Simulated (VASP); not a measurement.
# SnTe (Fm-3m) in VASP: single point with LDA

Aim: the single point of SnTe with LDA.

All numbers are computed with VASP 6.6.1; they aren't measurements. Logs are shortened: lines on timing, memory, paths and dates and some standing lists are left out, and cuts for length are marked.

## (1) The cell of the first run

It takes space group Fm-3m (No. 225, cubic). The conventional cell has a = 6.236 Å, b = 6.236 Å, c = 6.236 Å, α = 90.00°, β = 90.00°, γ = 90.00°. Within 4.1 Å of Sn (site symmetry m-3m) lie 6 Te at 3.12 Å. Within 4.1 Å of Te (site symmetry m-3m) lie 6 Sn at 3.12 Å.

## (2) Single point, LDA

The input, INCAR:

```
PREC = Accurate
ENCUT = 500
EDIFF = 1E-6
ISMEAR = 0
SIGMA = 0.1
LREAL = False
LASPH = True
NELM = 120
ALGO = Normal
ISIF = 2
LWAVE = False
LCHARG = True
LELF = True
LVHAR = True
NBANDS = 17
GGA_COMPAT = False
```

The input, KPOINTS:

```
Automatic mesh
0
Gamma
  12 12 12
```

The input, POSCAR:

```
SnTe
1.0
    0.0000000000      3.1180847939      3.1180847939
    3.1180847939      0.0000000000      3.1180847939
    3.1180847939      3.1180847939      0.0000000000
Sn Te
1 1
Direct
    0.0000000000      0.0000000000      0.0000000000
    0.5000000000      0.5000000000      0.5000000000
```

Potentials or basis: VASP PAW LDA potentials, release 64 (Sn_d, Te).

Started as:

```
cat potpaw_LDA.64/Sn_d/POTCAR potpaw_LDA.64/Te/POTCAR > POTCAR
mpirun -np 1 vasp_std > vasp.out
```

OUTCAR:

```text
PREC = Accurate
   ENCUT = 500
   EDIFF = 1E-6
   ISMEAR = 0
   LREAL = False
   LASPH = True
   NELM = 120
   ISIF = 2

 ion  position               nearest neighbor table
   1  0.000  0.000  0.000-   2 3.12   2 3.12   2 3.12   2 3.12   2 3.12   2 3.12
   2  0.500  0.500  0.500-   1 3.12   1 3.12   1 3.12   1 3.12   1 3.12   1 3.12

  LATTYP: Found a face centered cubic cell.
 ALAT       =     6.2361695878

  Lattice vectors:

 A1 = (   0.0000000000,   3.1180847939,   3.1180847939)
 A2 = (   3.1180847939,   0.0000000000,   3.1180847939)
 A3 = (   3.1180847939,   3.1180847939,   0.0000000000)

Analysis of symmetry for initial positions (statically):
=====================================================================
 Subroutine PRICEL returns:
 Original cell was already a primitive cell.

 Routine SETGRP: Setting up the symmetry group for a
 face centered cubic supercell.

 Subroutine GETGRP returns: Found 48 space group operations
 (whereof 48 operations were pure point group operations)
 out of a pool of 48 trial point group operations.

The static configuration has the point symmetry O_h .

Analysis of symmetry for dynamics (positions and initial velocities):
=====================================================================
 Subroutine PRICEL returns:
 Original cell was already a primitive cell.

 Routine SETGRP: Setting up the symmetry group for a
 face centered cubic supercell.

 Subroutine GETGRP returns: Found 48 space group operations
 (whereof 48 operations were pure point group operations)
 out of a pool of 48 trial point group operations.

The dynamic configuration has the point symmetry O_h .

 Subroutine INISYM returns: Found 48 space group operations
 (whereof 48 operations are pure point group operations),
 and found     1 'primitive' translations

----------------------------------------------------------------------------------------

                                     Primitive cell

  volume of cell :      60.6309

  direct lattice vectors                    reciprocal lattice vectors
     0.000000000  3.118084794  3.118084794    -0.160354844  0.160354844  0.160354844
     3.118084794  0.000000000  3.118084794     0.160354844 -0.160354844  0.160354844
     3.118084794  3.118084794  0.000000000     0.160354844  0.160354844 -0.160354844

  length of vectors
     4.409637804  4.409637804  4.409637804     0.277742737  0.277742737  0.277742737

  position of ions in fractional coordinates (direct lattice)
     0.000000000  0.000000000  0.000000000
     0.500000000  0.500000000  0.500000000

  ion indices of the primitive-cell ions
   primitive index   ion index
                 1           1
                 2           2

----------------------------------------------------------------------------------------

 KPOINTS: Automatic mesh

Automatic generation of k-mesh.
 Grid dimensions read from file:
 generate k-points for:   12   12   12

 Generating k-lattice:

  Cartesian coordinates                     Fractional coordinates (reciprocal lattice)
    -0.013362904  0.013362904  0.013362904     0.083333333  0.000000000  0.000000000
     0.013362904 -0.013362904  0.013362904     0.000000000  0.083333333  0.000000000
     0.013362904  0.013362904 -0.013362904     0.000000000  0.000000000  0.083333333

  Length of vectors
     0.023145228  0.023145228  0.023145228

  Shift w.r.t. Gamma in fractional coordinates (k-lattice)
     0.000000000  0.000000000  0.000000000

 Subroutine IBZKPT returns following result:
 ===========================================

 Found     72 irreducible k-points:

 Following reciprocal coordinates:
            Coordinates               Weight
  0.000000  0.000000  0.000000      1.000000
  0.083333  0.000000  0.000000      8.000000
  0.166667  0.000000  0.000000      8.000000
  0.250000  0.000000  0.000000      8.000000
  0.333333  0.000000  0.000000      8.000000
  0.416667  0.000000  0.000000      8.000000
[... 16 lines left out ...]
  0.500000  0.166667  0.000000     24.000000
 -0.416667  0.166667  0.000000     24.000000
 [... further k-points ...]
   k-points           NKPTS =     72   k-points in BZ     NKDIM =     72   number of bands    NBANDS=     17
   number of dos      NEDOS =    301   number of ions     NIONS =      2
   total plane-waves  NPLWV =  32768
   dimension x,y,z NGX =    32 NGY =   32 NGZ =   32
   dimension x,y,z NGXF=    64 NGYF=   64 NGZF=   64
   ions per type =               1   1
   NGX,Y,Z   is equivalent  to a cutoff of  12.06, 12.06, 12.06 a.u.
   NGXF,Y,Z  is equivalent  to a cutoff of  24.13, 24.13, 24.13 a.u.
 SYSTEM =  unknown system
   PREC   = accura    normal or accurate (medium, high low for compatibility)
   ISTART =      0    job   : 0-new  1-cont  2-samecut
   ICHARG =      2    charge: 1-file 2-atom 10-const
   ISPIN  =      1    spin polarized calculation?
   LNONCOLLINEAR =      F non collinear calculations
   LSORBIT =      F    spin-orbit coupling
   LASPH  =      T    aspherical Exc in radial PAW
   ENCUT  =  500.0 eV  36.75 Ry    6.06 a.u.   8.04  8.04  8.04*2*pi/ulx,y,z
   NELM   =    120;   NELMIN=  2; NELMDL= -5     # of ELM steps
   EDIFF  = 0.1E-05   stopping-criterion for ELM
   LREAL  =      F    real-space projection
   EDIFFG = 0.1E-04   stopping-criterion for IOM
   NSW    =      0    number of steps for IOM
   IBRION =     -1    ionic relax: 0-MD 1-quasi-New 2-CG
   NFREE  =      0    steps in history (QN), initial steepest desc. (CG)
   ISIF   =      2    stress and relaxation
   ISYM   =      2    0-nonsym 1-usesym 2-fastsym
   POTIM  = 0.5000    time-step for ionic-motion
   TEBEG  =    0.0;   TEEND  =   0.0 temperature during run
   PSTRESS=    0.0 pullay stress
   NELECT =      20.0000    total number of electrons
   NUPDOWN=      -1.0000    fix difference up-down
   EMIN   =  10.00;   EMAX   =-10.00  energy-range for DOS
   EFERMI =   0.00;   METHOD = LEGACY
   ISMEAR =     0;   SIGMA  =   0.10  broadening in eV -4-tet -1-fermi 0-gaus
   EFERMI_NEDOS =   21; number of points for ismear=-14 and -15
   IALGO  =     38    algorithm
   IMIX   =      4    mixing-type and parameters
     AMIX     =   0.40;   BMIX     =  1.00
     AMIX_MAG =   1.60;   BMIX_MAG =  1.00
  volume/ion in A,a.u.               =      30.32       204.58
  Fermi-wavevector in a.u.,A,eV,Ry     =   1.131150  2.137564 17.408662  1.279501
  Thomas-Fermi vector in A             =   2.267848
   LORBIT       =      0    0 simple, 1 ext, 2 COOP (PROOUT), +10 PAW based schemes
   GGA     = CA    functional components
   LHFCALC =     F    Hartree Fock is set to
   AEXX    =    0.0000 exact exchange contribution
   IVDW    =     0    specifies the selected vdW correction
   LEPSILON=     F    determine dielectric tensor
   LRPA    =     F    only Hartree local field effects (RPA)
 non-spin polarized calculation
 Gauss-broadening in eV      SIGMA  =   0.10
  energy-cutoff  :      500.00
  volume of cell :       60.63
 maximum number of plane-waves:      1572
   NGX = 17   NGY = 17   NGZ = 17

 number of electron      20.0000007 magnetization

 Free energy of the ion-electron system (eV)
  ---------------------------------------------------
  ext. energy  EPLUGINS =         0.00000000
  ---------------------------------------------------
  free energy    TOTEN  =        -8.83263085 eV

  energy without entropy =       -8.83253238  energy(sigma->0) =       -8.83258161

 E-fermi :   7.1714     XC(G=0):  -9.8765

 val. band max:        7.0691728103   @ k =   0.5000   0.0000   0.0000
 cond. band min:       7.2794970043   @ k =   0.5000   0.0000   0.0000
 fundamental gap:      0.2103241940
 Fermi energy:         7.1713944878

 k-point     1 :       0.0000    0.0000    0.0000
  band No.  band energies     occupation
      1     -14.6673      2.00000
      2     -14.6673      2.00000
      3     -14.6563      2.00000
      4     -14.6563      2.00000
      5     -14.6563      2.00000
      6      -5.9156      2.00000
[... 9 lines left out ...]
     16      11.8604      0.00000
     17      13.8187      0.00000

 k-point     2 :       0.0833    0.0000    0.0000
  band No.  band energies     occupation
      1     -14.6677      2.00000
      2     -14.6677      2.00000
      3     -14.6562      2.00000
      4     -14.6559      2.00000
      5     -14.6559      2.00000
      6      -5.8539      2.00000
[... 9 lines left out ...]
     16      12.0108      0.00000
     17      14.3728      0.00000

 k-point     3 :       0.1667    0.0000    0.0000
  band No.  band energies     occupation
      1     -14.6687      2.00000
      2     -14.6687      2.00000
      3     -14.6559      2.00000
      4     -14.6546      2.00000
      5     -14.6546      2.00000
      6      -5.6730      2.00000
[... 9 lines left out ...]
     16      12.4301      0.00000
     17      15.6456      0.00000

 k-point     4 :       0.2500    0.0000    0.0000
  band No.  band energies     occupation
      1     -14.6702      2.00000
      2     -14.6702      2.00000
      3     -14.6555      2.00000
      4     -14.6526      2.00000
      5     -14.6526      2.00000
      6      -5.3880      2.00000
[... 9 lines left out ...]
     16      13.0933      0.00000
     17      17.0546      0.00000

 k-point     5 :       0.3333    0.0000    0.0000
  band No.  band energies     occupation
      1     -14.6718      2.00000
      2     -14.6718      2.00000
      3     -14.6551      2.00000
      4     -14.6506      2.00000
      5     -14.6506      2.00000
      6      -5.0358      2.00000
[... 9 lines left out ...]
     16      13.9778      0.00000
     17      17.9486      0.00000

 k-point     6 :       0.4167    0.0000    0.0000
  band No.  band energies     occupation
      1     -14.6730      2.00000
      2     -14.6730      2.00000
      3     -14.6548      2.00000
      4     -14.6490      2.00000
      5     -14.6490      2.00000
      6      -4.7023      2.00000
[... 9 lines left out ...]
     16      15.0493      0.00000
     17      16.9420      0.00000

 k-point     7 :       0.5000    0.0000    0.0000
  band No.  band energies     occupation
      1     -14.6735      2.00000
      2     -14.6735      2.00000
      3     -14.6547      2.00000
      4     -14.6484      2.00000
      5     -14.6484      2.00000
      6      -4.5521      2.00000
[... 9 lines left out ...]
     16      16.0086      0.00000
     17      16.0086      0.00000

 k-point     8 :       0.0833    0.0833    0.0000
  band No.  band energies     occupation
      1     -14.6685      2.00000
      2     -14.6669      2.00000
      3     -14.6567      2.00000
      4     -14.6556      2.00000
      5     -14.6556      2.00000
      6      -5.8334      2.00000
[... 9 lines left out ...]
     16      12.2781      0.00000
     17      14.1417      0.00000
[... 203 lines left out ...]
      1     -14.6720      2.00000
      2     -14.6659      2.00000
      3     -14.6575      2.00000
      4     -14.6533      2.00000
      5     -14.6533      2.00000
      6      -5.5933      2.00000
[... 9 lines left out ...]
     16      13.3243      0.00000
     17      14.3837      0.00000

 k-point    20 :       0.2500    0.1667    0.0000
  band No.  band energies     occupation
      1     -14.6742      2.00000
      2     -14.6659      2.00000
      3     -14.6577      2.00000
      4     -14.6519      2.00000
      5     -14.6516      2.00000
      6      -5.3840      2.00000
[... 9 lines left out ...]
     16      14.0003      0.00000
     17      15.0389      0.00000

 k-point    21 :       0.3333    0.1667    0.0000
  band No.  band energies     occupation
      1     -14.6761      2.00000
      2     -14.6670      2.00000
      3     -14.6570      2.00000
      4     -14.6506      2.00000
      5     -14.6496      2.00000
      6      -5.0873      2.00000
[... 9 lines left out ...]
     16      14.8430      0.00000
     17      16.2937      0.00000

 k-point    22 :       0.4167    0.1667    0.0000
  band No.  band energies     occupation
      1     -14.6770      2.00000
      2     -14.6686      2.00000
      3     -14.6558      2.00000
      4     -14.6497      2.00000
      5     -14.6480      2.00000
      6      -4.7538      2.00000
[... 9 lines left out ...]
     16      15.8563      0.00000
     17      16.7887      0.00000

 k-point    23 :       0.5000    0.1667    0.0000
  band No.  band energies     occupation
      1     -14.6770      2.00000
      2     -14.6704      2.00000
      3     -14.6544      2.00000
      4     -14.6495      2.00000
      5     -14.6475      2.00000
      6      -4.4888      2.00000
[... 9 lines left out ...]
     16      16.0999      0.00000
     17      16.6448      0.00000

 k-point    24 :      -0.4167    0.1667    0.0000
  band No.  band energies     occupation
      1     -14.6758      2.00000
      2     -14.6717      2.00000
      3     -14.6534      2.00000
      4     -14.6496      2.00000
      5     -14.6480      2.00000
      6      -4.4426      2.00000
[... 9 lines left out ...]
     16      14.9194      0.00000
     17      17.5579      0.00000

 [... further k-points ...]

------------------------ aborting loop because EDIFF is reached ----------------------------------------

  FORCE on cell =-STRESS in cart. coord.  units (eV):
  Direction    XX          YY          ZZ          XY          YZ          ZX
  --------------------------------------------------------------------------------------
  -------------------------------------------------------------------------------------
  Total        0.0115468      0.0115468      0.0115468      0.0000000      0.0000000      0.0000000
  in kB        0.3051267      0.3051267      0.3051267      0.0000000      0.0000000      0.0000000
  external PRESSURE =       0.3051267 kB  Pullay stress =       0.0000000 kB

 VOLUME and BASIS-vectors are now :
 -----------------------------------------------------------------------------
  energy-cutoff  :      500.00
  volume of cell :       60.63
      direct lattice vectors                 reciprocal lattice vectors
     0.000000000  3.118084794  3.118084794    -0.160354844  0.160354844  0.160354844
     3.118084794  0.000000000  3.118084794     0.160354844 -0.160354844  0.160354844
     3.118084794  3.118084794  0.000000000     0.160354844  0.160354844 -0.160354844

 POSITION                                       TOTAL-FORCE (eV/Angst)
 -----------------------------------------------------------------------------------
      0.00000      0.00000      0.00000         0.000000      0.000000      0.000000
      3.11808      3.11808      3.11808         0.000000     -0.000000     -0.000000
 -----------------------------------------------------------------------------------
    total drift:                                0.000000     -0.000000     -0.000000

  FREE ENERGIE OF THE ION-ELECTRON SYSTEM (eV)
  ---------------------------------------------------
  free  energy   TOTEN  =        -8.8326308472 eV

  energy  without entropy=       -8.8325323822  energy(sigma->0) =       -8.83258161
```

Run time: 46 s. Hardware: 1 thread of Intel Xeon 8481C, shared host; peak memory 0.2 GiB.

Results:

```
Free energy            : -8.8326 eV
Pressure               : 0.0 GPa
Band gap on the k mesh : 0.21 eV
```

Levels at points of the mesh, in eV from the valence-band top:
```csv
k point,band 7,band 8,band 9,band 10,band 11,band 12,band 13,band 14
"(0.00, 0.00, 0.00)",-4.60,-2.14,-2.14,-2.14,3.42,3.42,3.42,4.79
"(0.50, 0.00, 0.00)",-8.48,-1.78,-1.78,0.00,0.21,0.36,0.36,7.88
"(0.50, 0.50, 0.00)",-6.51,-5.72,-3.81,-3.81,2.12,5.08,5.08,6.61
```

Caveat: semilocal functionals underestimate gaps, and a narrow one can read as zero; spin-orbit coupling is left out, which moves the levels of the heavy elements. A k mesh can miss the band edges.
